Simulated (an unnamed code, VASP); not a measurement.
**Ga2O3 in VASP and in the unnamed code**

```
Ga O
1.0
     2.52866    1.45992    4.54169
    -2.52866    1.45992    4.54169
     0.00000   -2.91984    4.54169
Ga O
4 6
Direct
  0.35577 0.35577 0.35577
  0.14423 0.14423 0.14423
  0.64423 0.64423 0.64423
  0.85577 0.85577 0.85577
  0.55316 0.94684 0.25000
  0.25000 0.55316 0.94684
  0.94684 0.25000 0.55316
  0.44684 0.05316 0.75000
  0.75000 0.44684 0.05316
  0.05316 0.75000 0.44684
```

Alike in both runs: functional PBE; k mesh 6 × 6 × 6; occupations gaussian, width 0.02 eV; no spin polarisation.

The unnamed code relaxed the structure, and its values are those at the end. VASP's run is a single point on that final structure, the one shown.

|  | VASP | unnamed code |
| --- | --- | --- |
| version | VASP 6.6.1 | unnamed code |
| potentials or method | VASP PAW PBE potentials, release 64 (Ga_d, O) | scalar-relativistic, plane waves, PAW |
| plane-wave cutoff (eV) | 520 | 420 |
| valence electrons in the cell | 88 | 88 |

|  | VASP | unnamed code | unnamed code less VASP |
| --- | --- | --- | --- |
| gap on the k mesh at the Fermi level (eV) | 2.39 | 2.40 | +0.009 |
| least direct gap on the mesh (eV) | 2.63 | 2.63 | +0.008 |
| pressure (GPa) | 0.9 | 0.0 | -0.91 |
| rms of the force components (eV/Å) | 0.008 | 0.003 | -0.0041 |

Run times:

- unnamed code: 21 s of wall time on 1 thread of an Intel Xeon Platinum 8259CL (Skylake/Cascade Lake), started by `dft run input.yaml --threads 1 --pin off --max-ram 2560MiB --backend cpu --events-out ev --progress --plain --runs-dir out`.

Each time is that of a single run on a shared host, so it is rough. The unnamed code's time covers its whole relaxation, of 2 steps. The unnamed code was a development build. These times show the scale of the cost.
